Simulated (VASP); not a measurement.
Wanted: the native input for a VASP 6.6.1 run.

```
Task                   : relaxation of cell and atoms
Functional             : PBE
Potentials or basis    : VASP PAW PBE potentials, release 64 (Sn_d)
Cutoff                 : 600 eV
k mesh                 : 15 × 15 × 8
Occupations            : gaussian, width 0.1 eV
Spin                   : no spin polarisation
Dipole correction      : no
Further INCAR settings : ALGO = Fast; EDIFF = 1e-06; IBRION = 2; EDIFFG = -0.01; NSW = 80; ISIF = 3
```

The structure of Sn lies in POSCAR:

```
Sn
1.0
    3.4029676145      0.0000000000      0.0000000000
   -1.7014838073      2.9470564024      0.0000000000
    0.0000000000      0.0000000000      5.5192137380
Sn
2
Direct
    0.3333333333      0.6666666667      0.2500000000
    0.6666666667      0.3333333333      0.7500000000
```

This isn't the form of Sn at room conditions, which is tetragonal (white tin).

The input as run:

INCAR

```
SYSTEM = Sn
ALGO = Fast
EDIFF = 1E-6
EDIFFG = -0.01
ENCUT = 600
GGA = PE
IBRION = 2
ISIF = 3
ISMEAR = 0
LASPH = .TRUE.
LCHARG = .FALSE.
LREAL = .FALSE.
LWAVE = .FALSE.
NELM = 80
NSW = 80
PREC = Accurate
SIGMA = 0.1
```

KPOINTS

```
k-points
0
G
  15 15 8
  0 0 0
```

Potentials or basis: VASP PAW PBE potentials, release 64 (Sn_d).

Command:

```console
$ cat potpaw_PBE.64/Sn_d/POTCAR > POTCAR
$ mpirun -np 1 vasp_std > vasp.out
```

It gave:

- Relaxed volume: 27.74 Å³/atom
- Relaxed cell: a = 3.363 Å, b = 3.363 Å, c = 5.665 Å, α = 90.00°, β = 90.00°, γ = 120.00°
- Space group after relaxing (to 0.1 Å): P6_3/mmc (No. 194)
- Energy gained by relaxing: 5.1 meV/atom
- Ionic steps: 7
- Pressure after relaxing: 0.0 GPa
- Band gap on the k mesh: zero (bands 14 and 15 overlap by 8.43 eV)

Caveat: spin-orbit coupling is left out, which moves the levels of the heavy elements.

Wall time 19 min on 1 thread of AMD EPYC 7R43 64-Core Processor (Zen 3), on a shared host, peak memory 0.24 GiB.
